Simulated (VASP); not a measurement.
# Ni (Pm-3m) in VASP: a series of runs, part 2 of 2

VASP 6.6.1.

## Step 3: Single point, BLYP, collinear spin, ferromagnetic start (volume scaled by 1.12)

Contents of INCAR:

```
SYSTEM = Ni
  AGGAC = 1.0
  AGGAX = 1.0
  ALDAC = 0.0
  ALDAX = 1.0
  ALGO = Normal
  EDIFF = 1E-7
  ENCUT = 520
  GGA = B5
  ISIF = 2
  ISMEAR = -1
  ISPIN = 2
  LASPH = .True.
  LCHARG = .True.
  LELF = .True.
  LMAXMIX = 4
  LORBIT = 11
  LREAL = .False.
  LVHAR = .True.
  LWAVE = .False.
  MAGMOM = 0.539
  NBANDS = 15
  NELM = 150
  PREC = Accurate
  SIGMA = 0.05
```

Contents of KPOINTS:

```
k-points
0
Gamma
  15 15 15
  0 0 0
```

Contents of POSCAR:

```
Ni
1.0
    2.4592337395      0.0000000000      0.0000000000
    0.0000000000      2.4592337395      0.0000000000
    0.0000000000      0.0000000000      2.4592337395
Ni
1
Direct
    0.0000000000      0.0000000000      0.0000000000
```

Potentials or basis: VASP PAW PBE potentials, release 64 (Ni).

Started as:

```bash
$ cat potpaw_PBE.64/Ni/POTCAR > POTCAR
$ mpirun -np 1 vasp_std > vasp.out
```

OUTCAR:

```text
SYSTEM = Ni
   EDIFF = 1E-7
   ENCUT = 520
   GGA = B5
   ISIF = 2
   ISMEAR = -1
   ISPIN = 2
   LASPH = .True.
   LORBIT = 11
   LREAL = .False.
   NELM = 150
   PREC = Accurate

 ion  position               nearest neighbor table
   1  0.000  0.000  0.000-

  LATTYP: Found a simple cubic cell.
 ALAT       =     2.4592337395

  Lattice vectors:

[... 1064 lines left out ...]
     15      43.4202      0.00000

 [... further k-points ...]
[... 5 lines left out ...]
  --------------------------------------------------------------------------------------
  -------------------------------------------------------------------------------------
  Total       -0.8904920     -0.8904920     -0.8904920     -0.0000000     -0.0000000     -0.0000000
  in kB      -95.9270723    -95.9270723    -95.9270723     -0.0000000     -0.0000000     -0.0000000
  external PRESSURE =     -95.9270723 kB  Pullay stress =       0.0000000 kB

 VOLUME and BASIS-vectors are now :
 -----------------------------------------------------------------------------
  energy-cutoff  :      520.00
  volume of cell :       14.87
      direct lattice vectors                 reciprocal lattice vectors
     2.459233740  0.000000000  0.000000000     0.406630726  0.000000000  0.000000000
     0.000000000  2.459233740  0.000000000     0.000000000  0.406630726  0.000000000
     0.000000000  0.000000000  2.459233740     0.000000000  0.000000000  0.406630726

 POSITION                                       TOTAL-FORCE (eV/Angst)
 -----------------------------------------------------------------------------------
      0.00000      0.00000      0.00000         0.000000      0.000000      0.000000
 -----------------------------------------------------------------------------------
    total drift:                               -0.000000      0.000000      0.000000

  FREE ENERGIE OF THE ION-ELECTRON SYSTEM (eV)
  ---------------------------------------------------
  free  energy   TOTEN  =        -4.0330061132 eV

  energy  without entropy=       -4.0118851161  energy(sigma->0) =       -4.02244561

 total charge

# of ion       s       p       d       tot
------------------------------------------
    1        0.465   0.282   8.348   9.095

 magnetization (x)

# of ion       s       p       d       tot
------------------------------------------
    1       -0.002  -0.003   0.712   0.707
```

OSZICAR:

```text
N       E                     dE             d eps       ncg     rms          rms(c)
DAV:   1     0.359013505470E+02    0.35901E+02   -0.42358E+03  7383   0.782E+02
DAV:   2    -0.294235015751E+01   -0.38844E+02   -0.36125E+02  8292   0.154E+02
DAV:   3    -0.468478526720E+01   -0.17424E+01   -0.17076E+01  8558   0.325E+01
DAV:   4    -0.470008303056E+01   -0.15298E-01   -0.15294E-01  8884   0.291E+00
DAV:   5    -0.470041172866E+01   -0.32870E-03   -0.32870E-03  8955   0.381E-01    0.736E+00
DAV:   6    -0.455136450437E+01    0.14905E+00   -0.12243E+01 10126   0.368E+01    0.700E+00
DAV:   7    -0.403753040078E+01    0.51383E+00   -0.31047E+00  9937   0.170E+01    0.111E+00
DAV:   8    -0.403440580679E+01    0.31246E-02   -0.62586E-03  8246   0.566E-01    0.667E-01
DAV:   9    -0.403328819251E+01    0.11176E-02   -0.17765E-03  9800   0.265E-01    0.251E-01
DAV:  10    -0.403298113213E+01    0.30706E-03   -0.15056E-03  9872   0.260E-01    0.580E-02
DAV:  11    -0.403300508524E+01   -0.23953E-04   -0.82976E-05  9025   0.709E-02    0.263E-02
DAV:  12    -0.403300700526E+01   -0.19200E-05   -0.16555E-05  9376   0.314E-02    0.759E-03
DAV:  13    -0.403300607100E+01    0.93426E-06   -0.73582E-07  8420   0.711E-03    0.364E-03
DAV:  14    -0.403300611316E+01   -0.42157E-07   -0.46122E-08  5861   0.200E-03
   1 F= -.40330061E+01 E0= -.40224456E+01  d E =-.211210E-01  mag=     0.6982
```

stdout:

```text
POSCAR found type information on POSCAR Ni
 POSCAR found :  1 types and       1 ions
 scaLAPACK will be used
 -----------------------------------------------------------------------------
|                                                                             |
|                                                                             |
|     You enforced a specific xc type in the INCAR file but a different       |
|     I HOPE YOU KNOW WHAT YOU ARE DOING!                                     |
|                                                                             |
 -----------------------------------------------------------------------------

 LDA part: xc-table for (Slater(with rela. corr.)+VWN5), standard interpolation
 POSCAR, INCAR and KPOINTS ok, starting setup
 FFT: planning ... GRIDC
 FFT: planning ... GRID_SOFT
 FFT: planning ... GRID
 WAVECAR not read
 entering main loop
```

Wall time 21 s (1 thread of Intel Xeon 6975P-C (Granite Rapids), shared host); peak memory 0.15 GiB.

What came out:

- Free energy: -4.0330 eV
- Pressure: -9.6 GPa
- Net moment: 0.70 μB per cell
- Site moments: Ni +0.71 μB
- Valence electrons inside the program's atomic spheres: Ni 9.10

Caveat: the cell differs from its parent crystal (volume scaled by 1.12); the PAW data sets were made with another functional, which shifts forces and pressure a little.

## Step 4: Single point, BLYP (volume scaled by 0.88)

Contents of INCAR:

```
SYSTEM = Ni
PREC     = Accurate       ! precision mode
ENCUT    = 520            ! plane-wave cutoff, eV
EDIFF    = 1E-6           ! SCF threshold, eV
ISMEAR   = -1             ! smearing method
SIGMA    = 0.1            ! smearing width, eV
LREAL    = .FALSE.        ! projectors in reciprocal space
LASPH    = .TRUE.         ! aspherical terms in the spheres
NELM     = 100            ! most SCF steps
ALGO     = Normal         ! electronic algorithm
ISIF     = 2              ! what is computed and relaxed
LWAVE    = .FALSE.        ! write WAVECAR
LCHARG   = .FALSE.        ! write CHGCAR
GGA      = B5             ! functional
ALDAX    = 1.0          
AGGAX    = 1.0          
AGGAC    = 1.0          
ALDAC    = 0.0          
NBANDS   = 11             ! bands
```

Contents of KPOINTS:

```
regular mesh
0
G
  15 15 15
  0 0 0
```

Contents of POSCAR:

```
Ni
1.0
    2.2681971081      0.0000000000      0.0000000000
    0.0000000000      2.2681971081      0.0000000000
    0.0000000000      0.0000000000      2.2681971081
Ni
1
Direct
    0.0000000000      0.0000000000      0.0000000000
```

Started as:

```bash
$ cat potpaw_PBE.64/Ni/POTCAR > POTCAR
$ mpirun -np 1 vasp_std > vasp.out
```

It took 13 s on 1 thread of Intel Xeon 6975P-C, shared host; peak memory 0.12 GiB.

It converged, with:

* Free energy: -4.0115 eV
* Pressure: 21.4 GPa
* Band gap on the k mesh: zero (band 5 reaches 9.72 eV, above the bottom of band 6 at 8.37 eV)

Levels at points of the mesh, in eV from the Fermi level:
```csv
k point,band 3,band 4,band 5,band 6,band 7,band 8
"(0.00, 0.00, 0.00)",-3.65,0.05,0.05,0.05,20.48,20.48
```

Caveat: the cell differs from its parent crystal (volume scaled by 0.88); the PAW data sets were made with another functional, which shifts forces and pressure a little; the run has no spin polarisation.

## Step 5: Single point, BLYP

This run uses another cell than the first one, of 13.26 Å³/atom, 0.925 times its volume.

Contents of INCAR:

```
SYSTEM = Ni
PREC = Accurate
ENCUT = 520
EDIFF = 1E-6
ISMEAR = -1
SIGMA = 0.1
LREAL = .False.
LASPH = .True.
NELM = 80
ALGO = Normal
ISIF = 2
LWAVE = .False.
LCHARG = .True.
GGA = B5
ALDAX = 1.0
AGGAX = 1.0
AGGAC = 1.0
ALDAC = 0.0
LELF = .True.
LVHAR = .True.
NBANDS = 11
```

Contents of KPOINTS:

```
Automatic mesh
0
Gamma
  14 14 14
  0 0 0
```

Contents of POSCAR:

```
Ni
1.0
    2.3669362900      0.0000000000      0.0000000000
    0.0000000000      2.3669362900      0.0000000000
    0.0000000000      0.0000000000      2.3669362900
Ni
1
Direct
    0.0000000000      0.0000000000      0.0000000000
```

Started as:

```bash
$ cat potpaw_PBE.64/Ni/POTCAR > POTCAR
$ mpirun -np 1 vasp_std > vasp.out
```

It took 13 s on 1 thread of Intel Xeon 6975P-C, shared host; peak memory 0.13 GiB.

Results (log left out):

* Free energy: -4.1041 eV
* Pressure: 0.1 GPa
* Band gap on the k mesh: zero (band 5 reaches 7.98 eV, above the bottom of band 6 at 6.75 eV)

Levels at points of the mesh, in eV from the Fermi level:
```tsv
k point	band 2	band 3	band 4	band 5	band 6	band 7	band 8	band 9
(0.00, 0.00, 0.00)	-3.06	-3.06	0.02	0.02	0.02	18.93	18.93	18.93
(0.50, 0.00, 0.00)	-2.66	-0.95	-0.95	-0.55	0.11	3.63	24.38	25.76
(0.50, 0.50, 0.00)	-2.37	-0.76	-0.76	0.71	5.26	5.26	10.67	11.59
(0.50, 0.50, 0.50)	-2.71	-2.71	0.77	0.77	11.35	11.35	11.35	14.37
```

Caveat: the PAW data sets were made with another functional, which shifts forces and pressure a little; the run has no spin polarisation.

## Step 6: The runs side by side

```csv
spin,cell,k mesh,smearing,gap on the mesh (eV),pressure (GPa),moment (μB)
"collinear, ferromagnetic start","a = 2.430 Å, 1 atom",15 × 15 × 15,fermi-dirac 0.05 eV,none,-7.1,0.63
"collinear, ferromagnetic start","a = 2.459 Å, 1 atom",15 × 15 × 15,fermi-dirac 0.05 eV,none,-9.6,0.70
off,"a = 2.268 Å, 1 atom",15 × 15 × 15,fermi-dirac 0.1 eV,none,21.4,-
off,"a = 2.367 Å, 1 atom",14 × 14 × 14,fermi-dirac 0.1 eV,none,0.1,-
```

Alike in all rows: task single point; level BLYP; potentials or basis VASP PAW PBE potentials, release 64 (Ni); cutoff (eV) 520.

Caveats: the PAW data sets were made with another functional, which shifts forces and pressure a little.

Total energies depend on the potentials used, so only differences within one code and one set of settings carry meaning.
